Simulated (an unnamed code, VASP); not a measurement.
**ScAl3 in VASP and in the unnamed code**

File INCAR:

```
PREC = Accurate
ENCUT = 520
EDIFF = 1E-6
ISMEAR = 0
SIGMA = 0.15
LREAL = False
LASPH = True
NELM = 60
ALGO = Fast
ISIF = 2
LWAVE = False
LCHARG = False
GGA = PS
NBANDS = 30
```

KPOINTS

```
regular mesh
0
Gamma
  10 10 10
```

POSCAR

```
ScAl3
1.0
   -4.0712986161      0.0000000000     -4.0712986161
    0.0000000000     -4.0712986161     -4.0712986161
   -4.0712986161     -4.0712986161      0.0000000000
Sc Al
2 6
Direct
    0.0000000000      0.0000000000      0.0000000000
    0.5000000000      0.5000000000      0.5000000000
   -0.0018421641      0.5018421641      0.5018421641
    0.5018421641     -0.0018421641     -0.0018421641
   -0.0018421641      0.5018421641     -0.0018421641
    0.5018421641     -0.0018421641      0.5018421641
    0.4963156719      0.4963156719      0.0036843281
    1.0036843281      1.0036843281      0.4963156719
```

Input for the unnamed code:

```yaml
crystal:
  lattice:
    - [-4.0712986161, 0.0, -4.0712986161]
    - [0.0, -4.0712986161, -4.0712986161]
    - [-4.0712986161, -4.0712986161, 0.0]
  atoms:
    - { symbol: Sc, position: [0.0, 0.0, 0.0] }
    - { symbol: Sc, position: [0.5, 0.5, 0.5] }
    - { symbol: Al, position: [-0.0018421641, 0.5018421641, 0.5018421641] }
    - { symbol: Al, position: [0.5018421641, -0.0018421641, -0.0018421641] }
    - { symbol: Al, position: [-0.0018421641, 0.5018421641, -0.0018421641] }
    - { symbol: Al, position: [0.5018421641, -0.0018421641, 0.5018421641] }
    - { symbol: Al, position: [0.4963156719, 0.4963156719, 0.0036843281] }
    - { symbol: Al, position: [1.0036843281, 1.0036843281, 0.4963156719] }
basis:
  ecutwfc: 420
kpoints:
  mp_grid: { grid: [10, 10, 10] }
hamiltonian:
  xc: pbesol
scf:
  occupations: { method: gaussian, width: 0.15 }
output:
  forces: true
  stress: true
  eigenvalues: true
```

Change from the starting cell: mode 4 (152.5 1/cm) frozen in, largest displacement +0.030 Å.

Alike in both runs: task single point; functional PBEsol; k mesh 10 × 10 × 10; occupations gaussian, width 0.15 eV; no spin polarisation.

|  | VASP | unnamed code |
| --- | --- | --- |
| version | VASP 6.6.1 | unnamed code |
| potentials or method | VASP PAW PBE potentials, release 64 (Sc_sv, Al) | scalar-relativistic, plane waves, PAW |
| plane-wave cutoff (eV) | 520 | 420 |
| valence electrons in the cell | 40 | 40 |

```csv
,VASP,unnamed code,unnamed code less VASP
gap on the k mesh at the Fermi level (eV),none,none,-
pressure (GPa),0.2,0.0,-0.15
rms of the force components (eV/Å),0.025,0.024,-0.0001
```

VASP's potentials were made for PBE, not for PBEsol. Atom by atom the forces differ by 0.000 eV/Å (rms over components). A gap of «none» marks a metal or a gap that the smearing closes.

Time and hardware:

- unnamed code: 11 s of wall time on 2 threads of an Arm Neoverse V2, started by `dft run input.yaml --threads 2 --pin off --max-ram 5120MiB --backend cpu --events-out ev --progress --plain --runs-dir out`.

Each time is that of a single run on a host shared with other jobs, which can slow it. A run may also have computed things that aren't shown. The unnamed code was a development build. These times show the scale of the cost.
